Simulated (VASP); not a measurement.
A run of VASP 6.6.1 is set up as follows.

The input INCAR:

```
SYSTEM = ZnAs2C
ALGO     = Normal         ! electronic algorithm
EDIFF    = 1E-7           ! SCF threshold, eV
ENCUT    = 520            ! plane-wave cutoff, eV
GGA      = PE             ! functional
ISIF     = 2              ! what is computed and relaxed
ISMEAR   = -1             ! smearing method
LASPH    = .True.         ! aspherical terms in the spheres
LCHARG   = .False.        ! write CHGCAR
LREAL    = Auto         
LWAVE    = .False.        ! write WAVECAR
NBANDS   = 66             ! bands
NELM     = 60             ! most SCF steps
PREC     = Accurate       ! precision mode
SIGMA    = 0.039          ! smearing width, eV
```

KPOINTS

```
k-points
0
Gamma
  2 2 2
  0 0 0
```

POSCAR

```
ZnAs2C
1.0
    7.0879290000      0.0000000000      0.0000000000
    0.0000000000      7.0879290000      0.0000000000
    0.0000000000      0.0000000000      5.5854310000
Zn As C
4 8 4
Direct
    0.0133618720     -0.0020719734      0.0050893118
   -0.0101239727      0.4883818673     -0.0037717770
    0.4881758833     -0.0085346510      0.0024365174
    0.5087227877      0.5108272106      0.0035361640
    0.0000605254      0.2594415096      0.3169132337
    0.2321267609      0.0044907335      0.6959577515
    0.0117829905      0.7629080370      0.3010646806
    0.2478784706      0.4870606068      0.7135853974
    0.5095520850      0.2476311487      0.3070980556
    0.7408139952      0.0099813359      0.7138407045
    0.5204435597      0.7522686810      0.2922098581
    0.7513871823      0.4892905953      0.6912245447
    0.2564170719      0.2485995557      0.5009797811
    0.2521345798      0.7343743144      0.5124528438
    0.7617847188      0.2549586769      0.4998711827
    0.7548399540      0.7608391675      0.5039287031
```

Potentials or basis: VASP PAW PBE potentials, release 64 (Zn, As, C).

Launch:

```bash
$ cat potpaw_PBE.64/Zn/POTCAR potpaw_PBE.64/As/POTCAR potpaw_PBE.64/C/POTCAR > POTCAR
$ mpirun -np 1 vasp_std > vasp.out
```

(1) What does it give for the pressure?

(2) Estimate the band gap on the k mesh.

(3) Estimate the largest force.

Answers

(1) 0.9 GPa.

(2) zero (band 52 reaches 4.72 eV, above the bottom of band 53 at 4.48 eV).

(3) 1.319 eV/Å.

Caveat: the k points lie up to 0.56 Å⁻¹ apart; forces of over 1 eV/Å act on the atoms, so gaps and moduli don't describe the material at rest.

Cost: the PBE single point behind this (16 atoms in its input) needed 5 min of wall time on one MPI rank of AMD EPYC 9R45 (Zen 5). The host was shared with other jobs.
